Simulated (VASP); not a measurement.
Crystal: NiCl.

```
CELL_PARAMETERS angstrom
3.31054 0.00000 0.00000
0.00000 3.31054 0.00000
0.00000 0.00000 3.31054
ATOMIC_POSITIONS crystal
Ni 0.50000 0.50000 0.50000
Cl 0.00000 0.00000 0.00000
```

```yaml
Program: VASP 6.6.1
Task: relaxation of cell and atoms
Functional: r2SCAN
Potentials_or_basis: VASP PAW PBE potentials, release 64 (Ni, Cl)
Cutoff: 660 eV
k_mesh: 5 × 5 × 5
Occupations: fermi-dirac, width 0.1 eV
Spin: no spin polarisation
```

At the start: pressure -10.3 GPa; volume 18.14 Å³/atom.

**Question.** How do energy, volume and symmetry change on relaxing?

**Answer.** Over 4 steps the energy falls by 155.5 meV/atom and the volume is 14.32 Å³/atom (-21.0 %); space group Pm-3m (No. 221, to 0.1 Å) before and after.

Step by step:
| step | energy change (eV) | largest force (eV/Å) | pressure (GPa) | volume (Å³) |
| --- | --- | --- | --- | --- |
| 1 | 0.0000 | 0.0000 | -10.27 | 36.28 |
| 2 | -0.2855 | 0.0000 | -4.23 | 30.51 |
| 3 | -0.3108 | 0.0000 | -0.43 | 28.83 |
| 4 | -0.3110 | 0.0000 | 0.09 | 28.65 |

Final structure:
```yaml
crystal:
  lattice:
    - [3.05989, 0.00000, 0.00000]
    - [0.00000, 3.05989, 0.00000]
    - [0.00000, 0.00000, 3.05989]
  atoms:
    - { symbol: Ni, position: [0.50000, 0.50000, 0.50000] }
    - { symbol: Cl, position: [0.00000, 0.00000, 0.00000] }
```

Caveat: the k points lie up to 0.41 Å⁻¹ apart in the final cell, too coarse for converged energies and pressures of a metal; the volume moved by over 15 % at a fixed basis, so the end points are rough; the PAW data sets were made with another functional, which shifts forces and pressure a little; an odd number of electrons without spin polarisation forces a metal; a magnetic or distorted state may lie lower; the run has no spin polarisation.

Time and hardware: the r2SCAN cell relaxation behind this (2 atoms in its input) took 4.4 min of wall time on one MPI rank of Intel Xeon 8259CL. Launch command: `mpirun -np 1 vasp_std > vasp.out`. The host was shared with other jobs.
